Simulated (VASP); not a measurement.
# SrO (Pm-3m) in VASP: dielectric tensor with r2SCAN

Aim: the dielectric tensor of SrO with r2SCAN.

All numbers are computed with VASP 6.6.1; they aren't measurements. Logs are shortened: lines on timing, memory, paths and dates and some standing lists are left out, and cuts for length are marked.

**1. The cell of the first run**

It takes space group Pm-3m (No. 221, cubic). The conventional cell has a = 3.103 Å, b = 3.103 Å, c = 3.103 Å, α = 90.00°, β = 90.00°, γ = 90.00°. Sr (site symmetry m-3m) has 8 O at 2.69 Å and 6 Sr at 3.10 Å within 3.5 Å. O (site symmetry m-3m) has 8 Sr at 2.69 Å and 6 O at 3.10 Å within 3.5 Å.

**2. Dielectric tensor, r2SCAN**

Contents of INCAR:

```
ALGO = Normal
EDIFF = 1E-8
ENCUT = 520
ISIF = 2
ISMEAR = 0
LASPH = T
LCALCEPS = T
LCHARG = F
LMIXTAU = T
LREAL = F
LWAVE = F
METAGGA = R2SCAN
NELM = 60
PREC = Accurate
SIGMA = 0.01
```

Contents of KPOINTS:

```
k-points
0
Gamma
  6 6 6
```

Contents of POSCAR:

```
SrO
1.0
    3.1028650670      0.0000000000      0.0000000000
    0.0000000000      3.1028650670      0.0000000000
    0.0000000000      0.0000000000      3.1028650670
Sr O
1 1
Direct
    0.0000000000      0.0000000000      0.0000000000
    0.5000000000      0.5000000000      0.5000000000
```

Potentials or basis: VASP PAW PBE potentials, release 64 (Sr_sv, O).

The run is started by

```
cat potpaw_PBE.64/Sr_sv/POTCAR potpaw_PBE.64/O/POTCAR > POTCAR
mpirun -np 1 vasp_std > vasp.out
```

OUTCAR:

```text
EDIFF = 1E-8
   ENCUT = 520
   ISIF = 2
   ISMEAR = 0
   LASPH = T
   LREAL = F
   METAGGA = R2SCAN
   NELM = 60
   PREC = Accurate

 ion  position               nearest neighbor table
   1  0.000  0.000  0.000-   2 2.69   2 2.69   2 2.69   2 2.69   2 2.69   2 2.69   2 2.69   2 2.69

   2  0.500  0.500  0.500-   1 2.69   1 2.69   1 2.69   1 2.69   1 2.69   1 2.69   1 2.69   1 2.69

  LATTYP: Found a simple cubic cell.
 ALAT       =     3.1028650670

  Lattice vectors:

 A1 = (   3.1028650670,   0.0000000000,   0.0000000000)
 A2 = (   0.0000000000,   3.1028650670,   0.0000000000)
 A3 = (   0.0000000000,   0.0000000000,   3.1028650670)

Analysis of symmetry for initial positions (statically):
=====================================================================
 Subroutine PRICEL returns:
 Original cell was already a primitive cell.

 Routine SETGRP: Setting up the symmetry group for a
 simple cubic supercell.

 Subroutine GETGRP returns: Found 48 space group operations
 (whereof 48 operations were pure point group operations)
 out of a pool of 48 trial point group operations.

The static configuration has the point symmetry O_h .

Analysis of symmetry for dynamics (positions and initial velocities):
=====================================================================
 Subroutine PRICEL returns:
 Original cell was already a primitive cell.

 Routine SETGRP: Setting up the symmetry group for a
 simple cubic supercell.

 Subroutine GETGRP returns: Found 48 space group operations
 (whereof 48 operations were pure point group operations)
 out of a pool of 48 trial point group operations.

The dynamic configuration has the point symmetry O_h .

 Subroutine INISYM returns: Found 48 space group operations
 (whereof 48 operations are pure point group operations),
 and found     1 'primitive' translations

----------------------------------------------------------------------------------------

                                     Primitive cell

  volume of cell :      29.8737

  direct lattice vectors                    reciprocal lattice vectors
     3.102865067  0.000000000  0.000000000     0.322282787  0.000000000  0.000000000
     0.000000000  3.102865067  0.000000000     0.000000000  0.322282787  0.000000000
     0.000000000  0.000000000  3.102865067     0.000000000  0.000000000  0.322282787

  length of vectors
     3.102865067  3.102865067  3.102865067     0.322282787  0.322282787  0.322282787

  position of ions in fractional coordinates (direct lattice)
     0.000000000  0.000000000  0.000000000
     0.500000000  0.500000000  0.500000000

  ion indices of the primitive-cell ions
   primitive index   ion index
                 1           1
                 2           2

----------------------------------------------------------------------------------------

 KPOINTS: k-points

Automatic generation of k-mesh.
 Grid dimensions read from file:
 generate k-points for:    6    6    6

 Generating k-lattice:

  Cartesian coordinates                     Fractional coordinates (reciprocal lattice)
     0.053713798  0.000000000  0.000000000     0.166666667  0.000000000  0.000000000
     0.000000000  0.053713798  0.000000000     0.000000000  0.166666667  0.000000000
     0.000000000  0.000000000  0.053713798     0.000000000  0.000000000  0.166666667

  Length of vectors
     0.053713798  0.053713798  0.053713798

  Shift w.r.t. Gamma in fractional coordinates (k-lattice)
     0.000000000  0.000000000  0.000000000

 Subroutine IBZKPT returns following result:
 ===========================================

 Found     20 irreducible k-points:

 Following reciprocal coordinates:
            Coordinates               Weight
  0.000000  0.000000  0.000000      1.000000
  0.166667  0.000000  0.000000      6.000000
[... 30 lines left out ...]
   ISPIN  =      1    spin polarized calculation?
   LNONCOLLINEAR =      F non collinear calculations
   LSORBIT =      F    spin-orbit coupling
   LASPH  =      T    aspherical Exc in radial PAW
   ENCUT  =  520.0 eV  38.22 Ry    6.18 a.u.   5.77  5.77  5.77*2*pi/ulx,y,z
   NELM   =     60;   NELMIN=  2; NELMDL= -5     # of ELM steps
   EDIFF  = 0.1E-07   stopping-criterion for ELM
   LREAL  =      F    real-space projection
   EDIFFG = 0.1E-06   stopping-criterion for IOM
   NSW    =      0    number of steps for IOM
   IBRION =     -1    ionic relax: 0-MD 1-quasi-New 2-CG
   NFREE  =      0    steps in history (QN), initial steepest desc. (CG)
   ISIF   =      2    stress and relaxation
   ISYM   =      2    0-nonsym 1-usesym 2-fastsym
   POTIM  = 0.5000    time-step for ionic-motion
   TEBEG  =    0.0;   TEEND  =   0.0 temperature during run
   PSTRESS=    0.0 pullay stress
   NELECT =      16.0000    total number of electrons
   NUPDOWN=      -1.0000    fix difference up-down
   EMIN   =  10.00;   EMAX   =-10.00  energy-range for DOS
   EFERMI =   0.00;   METHOD = LEGACY
   ISMEAR =     0;   SIGMA  =   0.01  broadening in eV -4-tet -1-fermi 0-gaus
   EFERMI_NEDOS =   21; number of points for ismear=-14 and -15
   IALGO  =     38    algorithm
   IMIX   =      4    mixing-type and parameters
     AMIX     =   0.40;   BMIX     =  1.00
     AMIX_MAG =   1.60;   BMIX_MAG =  1.00
  volume/ion in A,a.u.               =      14.94       100.80
  Fermi-wavevector in a.u.,A,eV,Ry     =   1.329491  2.512373 24.048913  1.767545
  Thomas-Fermi vector in A             =   2.458649
   LORBIT       =      0    0 simple, 1 ext, 2 COOP (PROOUT), +10 PAW based schemes
   METAGGA = R2SCAN    functional components
   LHFCALC =     F    Hartree Fock is set to
   AEXX    =    0.0000 exact exchange contribution
   IVDW    =     0    specifies the selected vdW correction
   LEPSILON=     F    determine dielectric tensor
   LRPA    =     F    only Hartree local field effects (RPA)
   LRPA       =     F
 non-spin polarized calculation
 Gauss-broadening in eV      SIGMA  =   0.01
  energy-cutoff  :      520.00
  volume of cell :       29.87
 maximum number of plane-waves:       840
 NGX is ok and might be reduce to    24

 Total electronic dipole moment: p[elc]=(     0.00000     0.00508    -0.00000 ) |e| Angst

 Total electronic dipole moment: p[elc]=(    -0.00000    -0.00000     0.00000 ) |e| Angst

 number of electron      16.0000006 magnetization

 Free energy of the ion-electron system (eV)
  ---------------------------------------------------
  ext. energy  EPLUGINS =         0.00000000
  ---------------------------------------------------
  free energy    TOTEN  =       -26.28672351 eV

  energy without entropy =      -26.28672351  energy(sigma->0) =      -26.28672351

 E-fermi :   2.9728     XC(G=0): -11.4059

 val. band max:        2.8589045828   @ k =   0.5000   0.5000   0.0000
 cond. band min:   10000.0000000000   @ k =   0.0000   0.0000   0.0000
 fundamental gap:   9997.1410954172
 Fermi energy:         2.9727952244

 k-point     1 :       0.0000    0.0000    0.0000
  band No.  band energies     occupation
      1     -32.1844      2.00000
      2     -13.7832      2.00000
      3     -12.7564      2.00000
      4     -12.7564      2.00000
      5     -12.7564      2.00000
      6       2.8011      2.00000
      7       2.8011      2.00000
      8       2.8012      2.00000
      9   10000.0000      0.00000
     10   10000.0000      0.00000
     11   10000.0000      0.00000
     12   10000.0000      0.00000
[... 331 lines left out ...]
 k-point    24 :       0.0000    0.1667    0.1667
  band No.  band energies     occupation
      1     -32.0752      2.00000
      2     -14.5573      2.00000
      3     -13.1493      2.00000
      4     -12.6590      2.00000
      5     -12.0890      2.00000
      6       1.5919      2.00000
      7       2.3073      2.00000
      8       2.5923      2.00000
      9   10000.0000      0.00000
     10   10000.0000      0.00000
     11   10000.0000      0.00000
     12   10000.0000      0.00000

 [... further k-points ...]

------------------------ aborting loop because EDIFF is reached ----------------------------------------

            Ionic dipole moment: p[ion]=(    -9.30860    -9.30860    -9.30860 ) |e| Angst

 Total electronic dipole moment: p[elc]=(     0.00000     0.00000     0.00508 ) |e| Angst

 MACROSCOPIC STATIC DIELECTRIC TENSOR (including local field effects)
 ------------------------------------------------------
           4.078501     0.000000     0.000000
          -0.000000     4.078501     0.000000
           0.000000     0.000000     4.078501
 ------------------------------------------------------

 PIEZOELECTRIC TENSOR (including local field effects) (e Angst)
          XX          YY          ZZ          XY          YZ          ZX
  --------------------------------------------------------------------------------
  x     0.00000     0.00000     0.00000     0.00000     0.00000     0.00000
  y     0.00000     0.00000     0.00000     0.00000     0.00000     0.00000
  z     0.00000     0.00000     0.00000     0.00000     0.00000     0.00000

 PIEZOELECTRIC TENSOR (including local field effects) (C/m^2)
          XX          YY          ZZ          XY          YZ          ZX
  --------------------------------------------------------------------------------
  x     0.00000     0.00000     0.00000     0.00000     0.00000     0.00000
  y     0.00000     0.00000     0.00000     0.00000     0.00000     0.00000
  z     0.00000     0.00000     0.00000     0.00000     0.00000     0.00000

 BORN EFFECTIVE CHARGES (including local field effects) (in |e|, cummulative output)
 ---------------------------------------------------------------------------------
 ion    1
    1     2.57702    -0.00000    -0.00000
    2    -0.00000     2.57702     0.00000
    3     0.00000     0.00000     2.57702
 ion    2
    1    -2.57702     0.00000     0.00000
    2     0.00000    -2.57702    -0.00000
    3    -0.00000    -0.00000    -2.57702

  FORCE on cell =-STRESS in cart. coord.  units (eV):
  Direction    XX          YY          ZZ          XY          YZ          ZX
  --------------------------------------------------------------------------------------
  -------------------------------------------------------------------------------------
  Total        0.1429682      0.1429682      0.1429682      0.0000000     -0.0000000      0.0000000
  in kB        7.6676344      7.6676344      7.6676344      0.0000000     -0.0000000      0.0000000
  external PRESSURE =       7.6676344 kB  Pullay stress =       0.0000000 kB

 VOLUME and BASIS-vectors are now :
 -----------------------------------------------------------------------------
  energy-cutoff  :      520.00
  volume of cell :       29.87
      direct lattice vectors                 reciprocal lattice vectors
     3.102865067  0.000000000  0.000000000     0.322282787  0.000000000  0.000000000
     0.000000000  3.102865067  0.000000000     0.000000000  0.322282787  0.000000000
     0.000000000  0.000000000  3.102865067     0.000000000  0.000000000  0.322282787

 POSITION                                       TOTAL-FORCE (eV/Angst)
 -----------------------------------------------------------------------------------
      0.00000      0.00000      0.00000         0.000000      0.000000      0.000000
      1.55143      1.55143      1.55143         0.000000      0.000000      0.000000
 -----------------------------------------------------------------------------------
    total drift:                                0.000000      0.000000     -0.000000

  FREE ENERGIE OF THE ION-ELECTRON SYSTEM (eV)
  ---------------------------------------------------
  free  energy   TOTEN  =       -26.2867235132 eV

  energy  without entropy=      -26.2867235132  energy(sigma->0) =      -26.28672351
```

Run time: 11 min. Hardware: 1 thread of Intel Xeon Platinum 8259CL at 2.50GHz (Skylake/Cascade Lake), shared host; peak memory 0.2 GiB.

Results:

```yaml
Band_gap_on_the_k_mesh: 3.24 eV (least direct gap 3.30 eV)
Electronic_dielectric_tensor_diagonal: 4.08
Born_charges_mean_of_the_diagonal: Sr +2.58; O -2.58 e
```

Electronic dielectric tensor:
```
4.08 0.00 0.00
0.00 4.08 0.00
0.00 0.00 4.08
```

Born effective charge tensors (e):
atom 1, Sr
```
2.58 0.00 0.00
0.00 2.58 0.00
0.00 0.00 2.58
```
atom 2, O
```
-2.58  0.00  0.00
 0.00 -2.58  0.00
 0.00  0.00 -2.58
```

Dipole moments of the cell (e·Å, modulo the quantum): ionic -9.309, -9.309, -9.309; electronic 0.000, 0.000, 0.005

Caveat: the structure was generated, so it needn't be the stable form of SrO; the PAW data sets were made with another functional, which shifts forces and pressure a little.

The gap in the log of VASP goes by the Fermi energy; the results here count the filled bands.